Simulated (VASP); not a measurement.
# CuAu3 (Pm-3m) in VASP: single point with PBEsol

Aim: the single point of CuAu3 with PBEsol.

All numbers are computed with VASP 6.6.1; they aren't measurements. Logs are shortened: lines on timing, memory, paths and dates and some standing lists are left out, and cuts for length are marked.

### 1 The cell of the first run

The structure is cubic, space group Pm-3m (No. 221). The conventional cell has a = 3.975 Å, b = 3.975 Å, c = 3.975 Å, α = 90.00°, β = 90.00°, γ = 90.00°. Within 3.7 Å of Cu (site symmetry m-3m) lie 12 Au at 2.81 Å. Within 3.7 Å of Au (site symmetry 4/mmm) lie 4 Cu at 2.81 Å and 8 Au at 2.81 Å.

### 2 Single point, PBEsol

INCAR

```
ALGO     = Normal         # electronic algorithm
EDIFF    = 1E-6           # SCF threshold, eV
ENCUT    = 600            # plane-wave cutoff, eV
GGA      = PS             # functional
GGA_COMPAT= F            
ISIF     = 2              # what is computed and relaxed
ISMEAR   = -1             # smearing method
LASPH    = T              # aspherical terms in the spheres
LCHARG   = F              # write CHGCAR
LREAL    = F              # projectors in reciprocal space
LWAVE    = F              # write WAVECAR
NBANDS   = 30             # bands
NELM     = 120            # most SCF steps
PREC     = Accurate       # precision mode
SIGMA    = 0.05           # smearing width, eV
```

KPOINTS

```
k-points
0
Gamma
  6 6 6
```

POSCAR

```
CuAu3
1.0
    3.9748389920      0.0000000000      0.0000000000
    0.0000000000      3.9748389920      0.0000000000
    0.0000000000      0.0000000000      3.9748389920
Cu Au
1 3
Direct
    0.0000000000      0.0000000000      0.0000000000
    0.0000000000      0.5000000000      0.5000000000
    0.5000000000      0.0000000000      0.5000000000
    0.5000000000      0.5000000000      0.0000000000
```

Potentials or basis: VASP PAW PBE potentials, release 64 (Cu, Au).

On the command line:

```sh
cat potpaw_PBE.64/Cu/POTCAR potpaw_PBE.64/Au/POTCAR > POTCAR
mpirun -np 1 vasp_std > vasp.out
```

OUTCAR:

```text
EDIFF = 1E-6
   ENCUT = 600
   GGA = PS
   ISIF = 2
   ISMEAR = -1
   LASPH = T
   LREAL = F
   NELM = 120
   PREC = Accurate

 ion  position               nearest neighbor table
   1  0.000  0.000  0.000-   2 2.81   3 2.81   4 2.81   2 2.81   3 2.81   2 2.81   4 2.81   2 2.81
                             3 2.81   4 2.81   3 2.81   4 2.81
   2  0.000  0.500  0.500-   1 2.81   3 2.81   4 2.81   1 2.81   4 2.81   1 2.81   3 2.81   1 2.81
                             3 2.81   4 2.81   4 2.81   3 2.81
   3  0.500  0.000  0.500-   1 2.81   2 2.81   4 2.81   1 2.81   4 2.81   2 2.81   4 2.81   4 2.81
                             1 2.81   2 2.81   1 2.81   2 2.81
   4  0.500  0.500  0.000-   1 2.81   2 2.81   3 2.81   2 2.81   3 2.81   1 2.81   3 2.81   3 2.81
                             1 2.81   2 2.81   2 2.81   1 2.81

  LATTYP: Found a simple cubic cell.
 ALAT       =     3.9748389920

  Lattice vectors:

 A1 = (   3.9748389920,   0.0000000000,   0.0000000000)
 A2 = (   0.0000000000,   3.9748389920,   0.0000000000)
 A3 = (   0.0000000000,   0.0000000000,   3.9748389920)

Analysis of symmetry for initial positions (statically):
=====================================================================
 Subroutine PRICEL returns:
 Original cell was already a primitive cell.

 Routine SETGRP: Setting up the symmetry group for a
 simple cubic supercell.

 Subroutine GETGRP returns: Found 48 space group operations
 (whereof 48 operations were pure point group operations)
 out of a pool of 48 trial point group operations.

The static configuration has the point symmetry O_h .

Analysis of symmetry for dynamics (positions and initial velocities):
=====================================================================
 Subroutine PRICEL returns:
 Original cell was already a primitive cell.

 Routine SETGRP: Setting up the symmetry group for a
 simple cubic supercell.

 Subroutine GETGRP returns: Found 48 space group operations
 (whereof 48 operations were pure point group operations)
 out of a pool of 48 trial point group operations.

The dynamic configuration has the point symmetry O_h .

 Subroutine INISYM returns: Found 48 space group operations
 (whereof 48 operations are pure point group operations),
 and found     1 'primitive' translations

----------------------------------------------------------------------------------------

                                     Primitive cell

  volume of cell :      62.7999

  direct lattice vectors                    reciprocal lattice vectors
     3.974838992  0.000000000  0.000000000     0.251582517  0.000000000  0.000000000
     0.000000000  3.974838992  0.000000000     0.000000000  0.251582517  0.000000000
     0.000000000  0.000000000  3.974838992     0.000000000  0.000000000  0.251582517

  length of vectors
     3.974838992  3.974838992  3.974838992     0.251582517  0.251582517  0.251582517

  position of ions in fractional coordinates (direct lattice)
     0.000000000  0.000000000  0.000000000
     0.000000000  0.500000000  0.500000000
     0.500000000  0.000000000  0.500000000
     0.500000000  0.500000000  0.000000000

  ion indices of the primitive-cell ions
   primitive index   ion index
                 1           1
                 2           2
                 3           3
                 4           4

----------------------------------------------------------------------------------------

 KPOINTS: k-points

Automatic generation of k-mesh.
 Grid dimensions read from file:
 generate k-points for:    6    6    6

 Generating k-lattice:

  Cartesian coordinates                     Fractional coordinates (reciprocal lattice)
     0.041930420  0.000000000  0.000000000     0.166666667  0.000000000  0.000000000
     0.000000000  0.041930420  0.000000000     0.000000000  0.166666667  0.000000000
     0.000000000  0.000000000  0.041930420     0.000000000  0.000000000  0.166666667

  Length of vectors
     0.041930420  0.041930420  0.041930420

  Shift w.r.t. Gamma in fractional coordinates (k-lattice)
     0.000000000  0.000000000  0.000000000

 Subroutine IBZKPT returns following result:
 ===========================================

 Found     20 irreducible k-points:

 Following reciprocal coordinates:
            Coordinates               Weight
  0.000000  0.000000  0.000000      1.000000
  0.166667  0.000000  0.000000      6.000000
  0.333333  0.000000  0.000000      6.000000
  0.500000  0.000000  0.000000      3.000000
  0.166667  0.166667  0.000000     12.000000
  0.333333  0.166667  0.000000     24.000000
[... 12 lines left out ...]
  0.500000  0.500000  0.333333      6.000000
  0.500000  0.500000  0.500000      1.000000
   k-points           NKPTS =     20   k-points in BZ     NKDIM =     20   number of bands    NBANDS=     30
   number of dos      NEDOS =    301   number of ions     NIONS =      4
   total plane-waves  NPLWV =  32768
   dimension x,y,z NGX =    32 NGY =   32 NGZ =   32
   dimension x,y,z NGXF=    64 NGYF=   64 NGZF=   64
   ions per type =               1   3
   NGX,Y,Z   is equivalent  to a cutoff of  13.38, 13.38, 13.38 a.u.
   NGXF,Y,Z  is equivalent  to a cutoff of  26.77, 26.77, 26.77 a.u.
 SYSTEM =  unknown system
   PREC   = accura    normal or accurate (medium, high low for compatibility)
   ISTART =      0    job   : 0-new  1-cont  2-samecut
   ICHARG =      2    charge: 1-file 2-atom 10-const
   ISPIN  =      1    spin polarized calculation?
   LNONCOLLINEAR =      F non collinear calculations
   LSORBIT =      F    spin-orbit coupling
   LASPH  =      T    aspherical Exc in radial PAW
   ENCUT  =  600.0 eV  44.10 Ry    6.64 a.u.   7.94  7.94  7.94*2*pi/ulx,y,z
   NELM   =    120;   NELMIN=  2; NELMDL= -5     # of ELM steps
   EDIFF  = 0.1E-05   stopping-criterion for ELM
   LREAL  =      F    real-space projection
   EDIFFG = 0.1E-04   stopping-criterion for IOM
   NSW    =      0    number of steps for IOM
   IBRION =     -1    ionic relax: 0-MD 1-quasi-New 2-CG
   NFREE  =      0    steps in history (QN), initial steepest desc. (CG)
   ISIF   =      2    stress and relaxation
   ISYM   =      2    0-nonsym 1-usesym 2-fastsym
   POTIM  = 0.5000    time-step for ionic-motion
   TEBEG  =    0.0;   TEEND  =   0.0 temperature during run
   PSTRESS=    0.0 pullay stress
   NELECT =      44.0000    total number of electrons
   NUPDOWN=      -1.0000    fix difference up-down
   EMIN   =  10.00;   EMAX   =-10.00  energy-range for DOS
   EFERMI =   0.00;   METHOD = LEGACY
   ISMEAR =    -1;   SIGMA  =   0.05  broadening in eV -4-tet -1-fermi 0-gaus
   EFERMI_NEDOS =   21; number of points for ismear=-14 and -15
   IALGO  =     38    algorithm
   IMIX   =      4    mixing-type and parameters
     AMIX     =   0.40;   BMIX     =  1.00
     AMIX_MAG =   1.60;   BMIX_MAG =  1.00
  volume/ion in A,a.u.               =      15.70       105.95
  Fermi-wavevector in a.u.,A,eV,Ry     =   1.454028  2.747715 28.765413  2.114198
  Thomas-Fermi vector in A             =   2.571226
   LORBIT       =      0    0 simple, 1 ext, 2 COOP (PROOUT), +10 PAW based schemes
   GGA     = PS    functional components
   LHFCALC =     F    Hartree Fock is set to
   AEXX    =    0.0000 exact exchange contribution
   IVDW    =     0    specifies the selected vdW correction
   LEPSILON=     F    determine dielectric tensor
   LRPA    =     F    only Hartree local field effects (RPA)
 non-spin polarized calculation
  energy-cutoff  :      600.00
  volume of cell :       62.80
 maximum number of plane-waves:      2176
 NGX is ok and might be reduce to    32

 number of electron      44.0000023 magnetization

 Free energy of the ion-electron system (eV)
  ---------------------------------------------------
  ext. energy  EPLUGINS =         0.00000000
  ---------------------------------------------------
  free energy    TOTEN  =       -16.18273750 eV

  energy without entropy =      -16.17281387  energy(sigma->0) =      -16.17777569

 E-fermi :   9.0920     XC(G=0): -12.8946

 val. band max:        9.0274684949   @ k =   0.5000   0.5000   0.0000
 cond. band min:       9.1864229608   @ k =   0.3333   0.3333   0.0000
 fundamental gap:      0.1589544659
 Fermi energy:         9.0920085035

 k-point     1 :       0.0000    0.0000    0.0000
  band No.  band energies     occupation
      1      -0.9448      2.00000
      2       1.5311      2.00000
      3       2.3677      2.00000
      4       2.3677      2.00000
      5       2.3677      2.00000
      6       2.4885      2.00000
[... 22 lines left out ...]
     29      18.8417      0.00000
     30      18.8417      0.00000

 k-point     2 :       0.1667    0.0000    0.0000
  band No.  band energies     occupation
      1      -0.6179      2.00000
      2       1.7258      2.00000
      3       2.4555      2.00000
      4       2.5362      2.00000
      5       2.5406      2.00000
      6       2.5406      2.00000
[... 22 lines left out ...]
     29      18.7046      0.00000
     30      18.9131      0.00000

 k-point     3 :       0.3333    0.0000    0.0000
  band No.  band energies     occupation
      1       0.2830      2.00000
      2       2.1718      2.00000
      3       2.5709      2.00000
      4       2.6653      2.00000
      5       3.0393      2.00000
      6       3.0393      2.00000
[... 22 lines left out ...]
     29      18.0507      0.00000
     30      18.8564      0.00000

 k-point     4 :       0.5000    0.0000    0.0000
  band No.  band energies     occupation
      1       1.1292      2.00000
      2       2.1356      2.00000
      3       2.6347      2.00000
      4       2.7982      2.00000
      5       3.5920      2.00000
      6       3.5920      2.00000
[... 484 lines left out ...]
     29      23.1269      0.00000
     30      23.2947      0.00000

 k-point    19 :       0.5000    0.5000    0.3333
  band No.  band energies     occupation
      1       1.9599      2.00000
      2       1.9599      2.00000
      3       1.9731      2.00000
      4       2.0182      2.00000
      5       4.0363      2.00000
      6       4.0363      2.00000
[... 22 lines left out ...]
     29      23.5744      0.00000
     30      23.9947      0.00000

 k-point    20 :       0.5000    0.5000    0.5000
  band No.  band energies     occupation
      1       1.7829      2.00000
      2       1.8179      2.00000
      3       1.8179      2.00000
      4       1.8179      2.00000
      5       4.0639      2.00000
      6       4.0639      2.00000
[... 22 lines left out ...]
     29      23.7855      0.00000
     30      24.1677      0.00000

------------------------ aborting loop because EDIFF is reached ----------------------------------------

  FORCE on cell =-STRESS in cart. coord.  units (eV):
  Direction    XX          YY          ZZ          XY          YZ          ZX
  --------------------------------------------------------------------------------------
  -------------------------------------------------------------------------------------
  Total       -0.0272376     -0.0272376     -0.0272376      0.0000000      0.0000000      0.0000000
  in kB       -0.6948978     -0.6948978     -0.6948978      0.0000000      0.0000000      0.0000000
  external PRESSURE =      -0.6948978 kB  Pullay stress =       0.0000000 kB

 VOLUME and BASIS-vectors are now :
 -----------------------------------------------------------------------------
  energy-cutoff  :      600.00
  volume of cell :       62.80
      direct lattice vectors                 reciprocal lattice vectors
     3.974838992  0.000000000  0.000000000     0.251582517  0.000000000  0.000000000
     0.000000000  3.974838992  0.000000000     0.000000000  0.251582517  0.000000000
     0.000000000  0.000000000  3.974838992     0.000000000  0.000000000  0.251582517

 POSITION                                       TOTAL-FORCE (eV/Angst)
 -----------------------------------------------------------------------------------
      0.00000      0.00000      0.00000         0.000000      0.000000      0.000000
      0.00000      1.98742      1.98742         0.000000      0.000000      0.000000
      1.98742      0.00000      1.98742         0.000000      0.000000      0.000000
      1.98742      1.98742      0.00000         0.000000      0.000000      0.000000
 -----------------------------------------------------------------------------------
    total drift:                                0.000000     -0.000000     -0.000000

  FREE ENERGIE OF THE ION-ELECTRON SYSTEM (eV)
  ---------------------------------------------------
  free  energy   TOTEN  =       -16.1827375020 eV

  energy  without entropy=      -16.1728138735  energy(sigma->0) =      -16.17777569
```

Run time: 48 s. Hardware: 1 thread of Intel Xeon 8481C, shared host; peak memory 0.2 GiB.

What came out:

| Property | Result |
| --- | --- |
| Free energy | -16.1827 eV |
| Pressure | -0.1 GPa |
| Band gap on the k mesh | zero (bands 22 and 23 overlap by 2.16 eV) |

Levels at points of the mesh, in eV from the Fermi level:
| k point | band 19 | band 20 | band 21 | band 22 | band 23 | band 24 | band 25 | band 26 |
| --- | --- | --- | --- | --- | --- | --- | --- | --- |
| (0.00, 0.00, 0.00) | -1.43 | -1.43 | -1.43 | 0.95 | 0.95 | 0.95 | 5.96 | 5.96 |
| (0.50, 0.00, 0.00) | -2.10 | -1.89 | -1.54 | -1.43 | 5.26 | 5.61 | 5.92 | 5.92 |
| (0.50, 0.50, 0.00) | -2.14 | -2.14 | -0.73 | -0.17 | -0.06 | -0.06 | 8.36 | 8.91 |
| (0.50, 0.50, 0.50) | -1.59 | -1.59 | -1.19 | -1.11 | -1.11 | -1.11 | 3.01 | 3.01 |

Caveat: the PAW data sets were made with another functional, which shifts forces and pressure a little; spin-orbit coupling is left out, which moves the levels of the heavy elements.

The gap in the log of VASP goes by the Fermi energy; the results here count the filled bands.